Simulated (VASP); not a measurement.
Set up this calculation in VASP 6.6.1, as the native input.

```yaml
Task: single point
Functional: PBE
Potentials_or_basis: VASP PAW PBE potentials, release 64 (Zn, S)
Cutoff: 520 eV
k_mesh: 2 × 2 × 2
Occupations: gaussian, width 0.01 eV
Spin: no spin polarisation
Dipole_correction: no
Further_INCAR_settings: LREAL = Auto; ALGO = Normal; EDIFF = 1e-06; NBANDS = 269
```

The structure of Zn26S27 (a cell with a defect) lies in POSCAR:

```
Zn26S27
1.0
    8.1634631417      0.0000000000      8.1634631417
    8.1634631417      8.1634631417      0.0000000000
    0.0000000000      8.1634631417      8.1634631417
Zn S
26 27
Direct
    0.3315242245      0.6639328657     -0.0015475586
    0.3316115795      0.0055067053     -0.0015020149
    0.6638826548      0.3315856634     -0.0015284176
    0.6665561613      0.6665457576     -0.0001223998
    0.6639947800      0.0055250720     -0.0015340891
    0.0055063433      0.3316128008     -0.0014951866
    0.0056297462      0.6639422894     -0.0015595682
    0.0000182360      0.0000345381     -0.0005116751
    0.3315425874      0.3315604159      0.3308128611
    0.3329686954      0.6665514824      0.3334466490
    0.3315613028      0.0055896860      0.3308647357
    0.6665502205      0.3329780073      0.3334397237
    0.6665643234      0.6665598081      0.3334425802
    0.6658396588      0.0004823582      0.3327352734
    0.0055936413      0.3315718782      0.3308495577
    0.0004739456      0.6658431434      0.3327438159
    0.0004945132      0.0004881900      0.3327280837
    0.3316077270      0.3316056203      0.6723739771
    0.3315315196      0.6639587393      0.6725048170
    0.3325929127      0.0000077831      0.6669245264
    0.6639403468      0.3315853214      0.6724529884
    0.6658067735      0.6658285194      0.6673942565
    0.6658360469      0.0004836019      0.6673741944
    0.0000050578      0.3325995696      0.6669269005
    0.0004812823      0.6658251143      0.6673739856
    0.0000179543      0.0000302561      0.6669016681
    0.2507308224      0.2507251238      0.2473191419
    0.2503977869      0.5828057643      0.2496945892
    0.2504169992      0.9166374106      0.2497004669
    0.5827849070      0.2504079667      0.2496965202
    0.5831619764      0.5831599487      0.2500513403
    0.5828072932      0.9166272648      0.2496985093
    0.9166336842      0.2504118235      0.2497030819
    0.9166377395      0.5828013742      0.2496953196
    0.9165342889      0.9165412287      0.2499396006
    0.2500510675      0.2500624658      0.5831433439
    0.2504057933      0.5828124877      0.5835188099
    0.2500537038      0.9162704350      0.5831669806
    0.5828055741      0.2504095886      0.5835140763
    0.5827868508      0.5827999495      0.5835292732
    0.5830322056      0.9165316677      0.5834360369
    0.9162664481      0.2500655641      0.5831605299
    0.9165190313      0.5830410914      0.5834387936
    0.9165371294      0.9165369467      0.5834274604
    0.2506766367      0.2506732851      0.9175363188
    0.2507605289      0.5803890007      0.9176313124
    0.2500531207      0.9162615498      0.9169596844
    0.5805245102      0.2506678978      0.9175953490
    0.5827805004      0.5828028359      0.9173095086
    0.5828185996      0.9166227355      0.9173026984
    0.9162427830      0.2500683815      0.9169617358
    0.9166370948      0.5828093003      0.9173023954
    0.9162908845      0.9162555027      0.9169513002
```

This cell differs from its parent crystal: atoms taken out, then relaxed in part.

One way to write it, as run:

INCAR

```
SYSTEM = Zn26S27
ALGO     = Normal         ! electronic algorithm
EDIFF    = 1E-6           ! SCF threshold, eV
ENCUT    = 520            ! plane-wave cutoff, eV
GGA      = PE             ! functional
ISIF     = 2              ! what is computed and relaxed
ISMEAR   = 0              ! smearing method
LASPH    = .True.         ! aspherical terms in the spheres
LCHARG   = .True.         ! write CHGCAR
LELF     = .True.         ! ELF
LREAL    = Auto         
LUSENCCL = .False.      
LVHAR    = .True.       
LWAVE    = .False.        ! write WAVECAR
NBANDS   = 269            ! bands
NELM     = 100            ! most SCF steps
PREC     = Accurate       ! precision mode
SIGMA    = 0.01           ! smearing width, eV
```

KPOINTS

```
k-points
0
Gamma
  2 2 2
  0 0 0
```

Potentials or basis: VASP PAW PBE potentials, release 64 (Zn, S).

Launch:

```sh
$ cat potpaw_PBE.64/Zn/POTCAR potpaw_PBE.64/S/POTCAR > POTCAR
$ mpirun -np 1 vasp_std > vasp.out
```

It gave:

| Item | Value |
| --- | --- |
| Pressure | -0.3 GPa |
| Largest force | 0.024 eV/Å |
| Band gap on the k mesh | zero (bands 237 and 238 overlap by 0.21 eV) |

Caveat: the cell differs from its parent crystal (atoms taken out, then relaxed in part).

It took 12 min on 1 × NVIDIA H100 80GB with 1 thread of Intel(R) Xeon(R) Platinum 8481C CPU @ 2.70GHz (Sapphire Rapids) (shared host), peak memory 2.8 GiB.
